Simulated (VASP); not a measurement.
# C (Fd-3m) in VASP: a series of runs

Runs on C. Level: r2SCAN. Tasks: single point.

Everything below comes from runs of VASP 6.6.1. Logs are shortened: lines on timing, memory, paths and dates and some standing lists are left out, and cuts for length are marked.

### 1 The cell of the first run

The structure is cubic, space group Fd-3m (No. 227). Conventional cell: a = 3.567 Å, b = 3.567 Å, c = 3.567 Å, α = 90.00°, β = 90.00°, γ = 90.00°. Within 2.1 Å of C (site symmetry -43m) lie 4 C at 1.54 Å.

### 2 Single point, r2SCAN

File POSCAR:

```
C
1.0
    0.0000000000      1.7834400000      1.7834400000
    1.7834400000      0.0000000000      1.7834400000
    1.7834400000      1.7834400000      0.0000000000
C
2
Direct
    0.5000000000      0.5000000000      0.5000000000
    0.7500000000      0.7500000000      0.7500000000
```

File INCAR.step1:

```
SYSTEM = C
ALGO     = Normal         ! electronic algorithm
EDIFF    = 1E-5           ! SCF threshold, eV
ENCUT    = 660            ! plane-wave cutoff, eV
GGA      = PE             ! functional
GGA_COMPAT= .FALSE.      
ISMEAR   = 0              ! smearing method
LASPH    = .TRUE.         ! aspherical terms in the spheres
LCHARG   = .FALSE.        ! write CHGCAR
LREAL    = .FALSE.        ! projectors in reciprocal space
LWAVE    = .TRUE.         ! write WAVECAR
NBANDS   = 11             ! bands
NELM     = 120            ! most SCF steps
PREC     = Accurate       ! precision mode
SIGMA    = 0.01           ! smearing width, eV
```

File INCAR.step2:

```
SYSTEM = C
ALGO     = Normal         ! electronic algorithm
EDIFF    = 1E-6           ! SCF threshold, eV
ENCUT    = 660            ! plane-wave cutoff, eV
GGA_COMPAT= .FALSE.      
ISIF     = 2              ! what is computed and relaxed
ISMEAR   = 0              ! smearing method
ISTART   = 1            
LASPH    = .TRUE.         ! aspherical terms in the spheres
LCHARG   = .FALSE.        ! write CHGCAR
LMIXTAU  = .TRUE.       
LREAL    = .FALSE.        ! projectors in reciprocal space
LWAVE    = .FALSE.        ! write WAVECAR
METAGGA  = R2SCAN         ! meta-GGA
NBANDS   = 11             ! bands
NELM     = 120            ! most SCF steps
PREC     = Accurate       ! precision mode
SIGMA    = 0.01           ! smearing width, eV
```

File KPOINTS:

```
k-points
0
G
  12 12 12
  0 0 0
```

Potentials or basis: VASP PAW PBE potentials, release 64 (C).

On the command line:

```
> cat potpaw_PBE.64/C/POTCAR > POTCAR
> cp INCAR.step1 INCAR
> mpirun -np 1 vasp_std > vasp.out
> cp INCAR.step2 INCAR
> mpirun -np 1 vasp_std > vasp.out
```

OUTCAR:

```text
SYSTEM = C
   EDIFF = 1E-6
   ENCUT = 660
   ISIF = 2
   ISMEAR = 0
   ISTART = 1
   LASPH = .TRUE.
   LREAL = .FALSE.
   METAGGA = R2SCAN
   NELM = 120
   PREC = Accurate

 ion  position               nearest neighbor table
   1  0.500  0.500  0.500-   2 1.54   2 1.54   2 1.54   2 1.54
   2  0.750  0.750  0.750-   1 1.54   1 1.54   1 1.54   1 1.54

  LATTYP: Found a face centered cubic cell.
 ALAT       =     3.5668800000

  Lattice vectors:

 A1 = (   0.0000000000,   1.7834400000,   1.7834400000)
 A2 = (   1.7834400000,   0.0000000000,   1.7834400000)
 A3 = (   1.7834400000,   1.7834400000,   0.0000000000)

Analysis of symmetry for initial positions (statically):
=====================================================================
 Subroutine PRICEL returns:
 Original cell was already a primitive cell.

 Routine SETGRP: Setting up the symmetry group for a
 face centered cubic supercell.

 Subroutine GETGRP returns: Found 48 space group operations
 (whereof 24 operations were pure point group operations)
 out of a pool of 48 trial point group operations.

The static configuration has the point symmetry T_d .
 The point group associated with its full space group is O_h .

Analysis of symmetry for dynamics (positions and initial velocities):
=====================================================================
 Subroutine PRICEL returns:
 Original cell was already a primitive cell.

 Routine SETGRP: Setting up the symmetry group for a
 face centered cubic supercell.

 Subroutine GETGRP returns: Found 48 space group operations
 (whereof 24 operations were pure point group operations)
 out of a pool of 48 trial point group operations.

The dynamic configuration has the point symmetry T_d .
 The point group associated with its full space group is O_h .

 Subroutine INISYM returns: Found 48 space group operations
 (whereof 24 operations are pure point group operations),
 and found     1 'primitive' translations

----------------------------------------------------------------------------------------

                                     Primitive cell

  volume of cell :      11.3450

  direct lattice vectors                    reciprocal lattice vectors
     0.000000000  1.783440000  1.783440000    -0.280357063  0.280357063  0.280357063
     1.783440000  0.000000000  1.783440000     0.280357063 -0.280357063  0.280357063
     1.783440000  1.783440000  0.000000000     0.280357063  0.280357063 -0.280357063

  length of vectors
     2.522165036  2.522165036  2.522165036     0.485592677  0.485592677  0.485592677

  position of ions in fractional coordinates (direct lattice)
     0.500000000  0.500000000  0.500000000
     0.750000000  0.750000000  0.750000000

  ion indices of the primitive-cell ions
   primitive index   ion index
                 1           1
                 2           2

----------------------------------------------------------------------------------------

 KPOINTS: k-points

Automatic generation of k-mesh.
 Grid dimensions read from file:
 generate k-points for:   12   12   12

 Generating k-lattice:

  Cartesian coordinates                     Fractional coordinates (reciprocal lattice)
    -0.023363089  0.023363089  0.023363089     0.083333333  0.000000000  0.000000000
     0.023363089 -0.023363089  0.023363089     0.000000000  0.083333333  0.000000000
     0.023363089  0.023363089 -0.023363089     0.000000000  0.000000000  0.083333333

  Length of vectors
     0.040466056  0.040466056  0.040466056

  Shift w.r.t. Gamma in fractional coordinates (k-lattice)
     0.000000000  0.000000000  0.000000000

 Subroutine IBZKPT returns following result:
 ===========================================

 Found     72 irreducible k-points:

 Following reciprocal coordinates:
            Coordinates               Weight
  0.000000  0.000000  0.000000      1.000000
  0.083333  0.000000  0.000000      8.000000
  0.166667  0.000000  0.000000      8.000000
  0.250000  0.000000  0.000000      8.000000
  0.333333  0.000000  0.000000      8.000000
  0.416667  0.000000  0.000000      8.000000
[... 16 lines left out ...]
  0.500000  0.166667  0.000000     24.000000
 -0.416667  0.166667  0.000000     24.000000
 [... further k-points ...]
   k-points           NKPTS =     72   k-points in BZ     NKDIM =     72   number of bands    NBANDS=     11
   number of dos      NEDOS =    301   number of ions     NIONS =      2
   total plane-waves  NPLWV =  13824
   dimension x,y,z NGX =    24 NGY =   24 NGZ =   24
   dimension x,y,z NGXF=    48 NGYF=   48 NGZF=   48
   ions per type =               2
   NGX,Y,Z   is equivalent  to a cutoff of  15.82, 15.82, 15.82 a.u.
   NGXF,Y,Z  is equivalent  to a cutoff of  31.64, 31.64, 31.64 a.u.
 SYSTEM =  C
   PREC   = accura    normal or accurate (medium, high low for compatibility)
   ISTART =      1    job   : 0-new  1-cont  2-samecut
   ICHARG =      0    charge: 1-file 2-atom 10-const
   ISPIN  =      1    spin polarized calculation?
   LNONCOLLINEAR =      F non collinear calculations
   LSORBIT =      F    spin-orbit coupling
   LASPH  =      T    aspherical Exc in radial PAW
   ENCUT  =  660.0 eV  48.51 Ry    6.96 a.u.   5.28  5.28  5.28*2*pi/ulx,y,z
   NELM   =    120;   NELMIN=  2; NELMDL=  0     # of ELM steps
   EDIFF  = 0.1E-05   stopping-criterion for ELM
   LREAL  =      F    real-space projection
   EDIFFG = 0.1E-04   stopping-criterion for IOM
   NSW    =      0    number of steps for IOM
   IBRION =     -1    ionic relax: 0-MD 1-quasi-New 2-CG
   NFREE  =      0    steps in history (QN), initial steepest desc. (CG)
   ISIF   =      2    stress and relaxation
   ISYM   =      2    0-nonsym 1-usesym 2-fastsym
   POTIM  = 0.5000    time-step for ionic-motion
   TEBEG  =    0.0;   TEEND  =   0.0 temperature during run
   PSTRESS=    0.0 pullay stress
   NELECT =       8.0000    total number of electrons
   NUPDOWN=      -1.0000    fix difference up-down
   EMIN   =  10.00;   EMAX   =-10.00  energy-range for DOS
   EFERMI =   0.00;   METHOD = LEGACY
   ISMEAR =     0;   SIGMA  =   0.01  broadening in eV -4-tet -1-fermi 0-gaus
   EFERMI_NEDOS =   21; number of points for ismear=-14 and -15
   IALGO  =     38    algorithm
   IMIX   =      4    mixing-type and parameters
     AMIX     =   0.40;   BMIX     =  1.00
     AMIX_MAG =   1.60;   BMIX_MAG =  1.00
  volume/ion in A,a.u.               =       5.67        38.28
  Fermi-wavevector in a.u.,A,eV,Ry     =   1.457146  2.753606 28.888893  2.123274
  Thomas-Fermi vector in A             =   2.573981
   LORBIT       =      0    0 simple, 1 ext, 2 COOP (PROOUT), +10 PAW based schemes
   METAGGA = R2SCAN    functional components
   LHFCALC =     F    Hartree Fock is set to
   AEXX    =    0.0000 exact exchange contribution
   IVDW    =     0    specifies the selected vdW correction
   LEPSILON=     F    determine dielectric tensor
   LRPA    =     F    only Hartree local field effects (RPA)
 non-spin polarized calculation
 Gauss-broadening in eV      SIGMA  =   0.01
  energy-cutoff  :      660.00
  volume of cell :       11.35
 maximum number of plane-waves:       448
 NGX is ok and might be reduce to    24

 number of electron       8.0000000 magnetization

 Free energy of the ion-electron system (eV)
  ---------------------------------------------------
  ext. energy  EPLUGINS =         0.00000000
  ---------------------------------------------------
  free energy    TOTEN  =       -19.66904495 eV

  energy without entropy =      -19.66904495  energy(sigma->0) =      -19.66904495

 E-fermi :   9.8843     XC(G=0): -14.2562

 val. band max:        9.7081180307   @ k =   0.0000   0.0000   0.0000
 cond. band min:      14.0516627779   @ k =   0.3333   0.3333   0.0000
 fundamental gap:      4.3435447472
 Fermi energy:         9.8842956328

 k-point     1 :       0.0000    0.0000    0.0000
  band No.  band energies     occupation
      1     -12.9838      2.00000
      2       9.7081      2.00000
      3       9.7081      2.00000
      4       9.7081      2.00000
      5      15.5437      0.00000
      6      15.5437      0.00000
      7      15.5437      0.00000
      8      23.5221      0.00000
      9      30.1047      0.00000
     10      37.0964      0.00000
     11      37.0964      0.00000

 k-point     2 :       0.0833    0.0000    0.0000
  band No.  band energies     occupation
      1     -12.7833      2.00000
      2       8.3914      2.00000
      3       9.3631      2.00000
      4       9.3631      2.00000
      5      15.9959      0.00000
      6      15.9959      0.00000
      7      16.3108      0.00000
      8      23.7261      0.00000
      9      30.4485      0.00000
     10      35.0466      0.00000
     11      35.0466      0.00000

 k-point     3 :       0.1667    0.0000    0.0000
  band No.  band energies     occupation
      1     -12.1836      2.00000
      2       5.6991      2.00000
      3       8.6167      2.00000
      4       8.6167      2.00000
      5      16.9759      0.00000
      6      16.9759      0.00000
      7      17.4456      0.00000
      8      24.3141      0.00000
      9      31.1664      0.00000
     10      33.4072      0.00000
     11      33.4072      0.00000

 k-point     4 :       0.2500    0.0000    0.0000
  band No.  band energies     occupation
      1     -11.1946      2.00000
      2       2.7033      2.00000
      3       7.8490      2.00000
      4       7.8490      2.00000
      5      17.8858      0.00000
      6      17.8858      0.00000
      7      18.1896      0.00000
      8      25.1322      0.00000
      9      31.6023      0.00000
     10      33.0010      0.00000
     11      33.0010      0.00000

 k-point     5 :       0.3333    0.0000    0.0000
  band No.  band energies     occupation
      1      -9.8410      2.00000
      2      -0.2172      2.00000
      3       7.2408      2.00000
      4       7.2408      2.00000
      5      18.3983      0.00000
      6      18.3983      0.00000
      7      18.5864      0.00000
      8      25.8762      0.00000
      9      31.8361      0.00000
     10      33.9201      0.00000
     11      33.9201      0.00000
[... 211 lines left out ...]
 k-point    21 :       0.3333    0.1667    0.0000
  band No.  band energies     occupation
      1     -10.0845      2.00000
      2       2.0252      2.00000
      3       5.6427      2.00000
      4       6.0445      2.00000
      5      16.0060      0.00000
      6      21.0215      0.00000
      7      21.1659      0.00000
      8      22.1008      0.00000
      9      31.6645      0.00000
     10      32.6843      0.00000
     11      37.8420      0.00000

 k-point    22 :       0.4167    0.1667    0.0000
  band No.  band energies     occupation
      1      -8.6367      2.00000
      2      -0.6514      2.00000
      3       5.1549      2.00000
      4       5.4114      2.00000
      5      16.7055      0.00000
      6      21.2960      0.00000
      7      21.3395      0.00000
      8      23.0958      0.00000
      9      32.0187      0.00000
     10      33.3865      0.00000
     11      38.3471      0.00000

 k-point    23 :       0.5000    0.1667    0.0000
  band No.  band energies     occupation
      1      -7.0161      2.00000
      2      -2.9680      2.00000
      3       4.4008      2.00000
      4       5.5025      2.00000
      5      17.1513      0.00000
      6      20.9970      0.00000
      7      21.4435      0.00000
      8      24.8298      0.00000
      9      31.0215      0.00000
     10      34.8881      0.00000
     11      37.5529      0.00000

 k-point    24 :      -0.4167    0.1667    0.0000
  band No.  band energies     occupation
      1      -6.5914      2.00000
      2      -3.4836      2.00000
      3       3.8915      2.00000
      4       5.9011      2.00000
      5      17.6110      0.00000
      6      20.4709      0.00000
      7      21.4212      0.00000
      8      26.0897      0.00000
      9      30.2634      0.00000
     10      34.9767      0.00000
     11      35.6976      0.00000

 [... further k-points ...]

------------------------ aborting loop because EDIFF is reached ----------------------------------------

  FORCE on cell =-STRESS in cart. coord.  units (eV):
  Direction    XX          YY          ZZ          XY          YZ          ZX
  --------------------------------------------------------------------------------------
  -------------------------------------------------------------------------------------
  Total       -0.1665088     -0.1665088     -0.1665088      0.0000000      0.0000000     -0.0000000
  in kB      -23.5148523    -23.5148523    -23.5148523      0.0000000      0.0000000     -0.0000000
  external PRESSURE =     -23.5148523 kB  Pullay stress =       0.0000000 kB

 VOLUME and BASIS-vectors are now :
 -----------------------------------------------------------------------------
  energy-cutoff  :      660.00
  volume of cell :       11.35
      direct lattice vectors                 reciprocal lattice vectors
     0.000000000  1.783440000  1.783440000    -0.280357063  0.280357063  0.280357063
     1.783440000  0.000000000  1.783440000     0.280357063 -0.280357063  0.280357063
     1.783440000  1.783440000  0.000000000     0.280357063  0.280357063 -0.280357063

 POSITION                                       TOTAL-FORCE (eV/Angst)
 -----------------------------------------------------------------------------------
      1.78344      1.78344      1.78344        -0.000000     -0.000000     -0.000000
      2.67516      2.67516      2.67516         0.000000      0.000000      0.000000
 -----------------------------------------------------------------------------------
    total drift:                                0.000000      0.000000      0.000000

  FREE ENERGIE OF THE ION-ELECTRON SYSTEM (eV)
  ---------------------------------------------------
  free  energy   TOTEN  =       -19.6690449464 eV

  energy  without entropy=      -19.6690449464  energy(sigma->0) =      -19.66904495
```

Wall time 26 s (1 thread of Intel Xeon (Emerald Rapids), shared host); peak memory 0.14 GiB.

What came out:

- Free energy: -19.6690 eV
- Pressure: -2.4 GPa
- Band gap on the k mesh: 4.34 eV (least direct gap 5.84 eV)

Levels at points of the mesh, in eV from the valence-band top:
| k point | band 2 | band 3 | band 4 | band 5 | band 6 | band 7 |
| --- | --- | --- | --- | --- | --- | --- |
| (0.00, 0.00, 0.00) | 0.00 | 0.00 | 0.00 | 5.84 | 5.84 | 5.84 |
| (0.50, 0.00, 0.00) | -14.04 | -2.98 | -2.98 | 8.88 | 8.88 | 9.13 |
| (0.50, 0.50, 0.00) | -13.59 | -6.66 | -6.66 | 5.00 | 5.00 | 17.87 |

Caveat: the PAW data sets were made with another functional, which shifts forces and pressure a little.

### 3 Single point, r2SCAN

POSCAR is that of step 2.

File INCAR.step1:

```
SYSTEM = C
PREC = Accurate
ENCUT = 660
ISMEAR = -1
SIGMA = 0.1
LREAL = .FALSE.
LASPH = .TRUE.
NELM = 120
NBANDS = 11
GGA = PE
ALGO = Normal
EDIFF = 1E-5
LWAVE = .TRUE.
LCHARG = .FALSE.
GGA_COMPAT = .FALSE.
```

File INCAR.step2:

```
SYSTEM = C
PREC = Accurate
ENCUT = 660
EDIFF = 1E-6
ISMEAR = -1
SIGMA = 0.1
LREAL = .FALSE.
LASPH = .TRUE.
NELM = 120
ALGO = Normal
ISIF = 2
LWAVE = .FALSE.
LCHARG = .TRUE.
METAGGA = R2SCAN
LMIXTAU = .TRUE.
LELF = .TRUE.
LVHAR = .TRUE.
NBANDS = 11
ISTART = 1
GGA_COMPAT = .FALSE.
```

File KPOINTS:

```
Automatic mesh
0
G
  12 12 12
  0 0 0
```

Potentials or basis: VASP PAW PBE potentials, release 64 (C).

On the command line:

```
> cat potpaw_PBE.64/C/POTCAR > POTCAR
> cp INCAR.step1 INCAR
> mpirun -np 1 vasp_std > vasp.out
> cp INCAR.step2 INCAR
> mpirun -np 1 vasp_std > vasp.out
```

Wall time 55 s (1 thread of Intel Xeon 8481C, shared host); peak memory 0.14 GiB.

It converged, with:

* Free energy: -19.6690 eV
* Pressure: -2.4 GPa
* Band gap on the k mesh: 4.34 eV (least direct gap 5.84 eV)

Levels at points of the mesh, in eV from the valence-band top:
```csv
k point,band 2,band 3,band 4,band 5,band 6,band 7
"(0.00, 0.00, 0.00)",0.00,0.00,0.00,5.84,5.84,5.84
"(0.50, 0.00, 0.00)",-14.04,-2.98,-2.98,8.88,8.88,9.13
"(0.50, 0.50, 0.00)",-13.59,-6.66,-6.66,5.00,5.00,17.87
```

Caveat: the PAW data sets were made with another functional, which shifts forces and pressure a little.
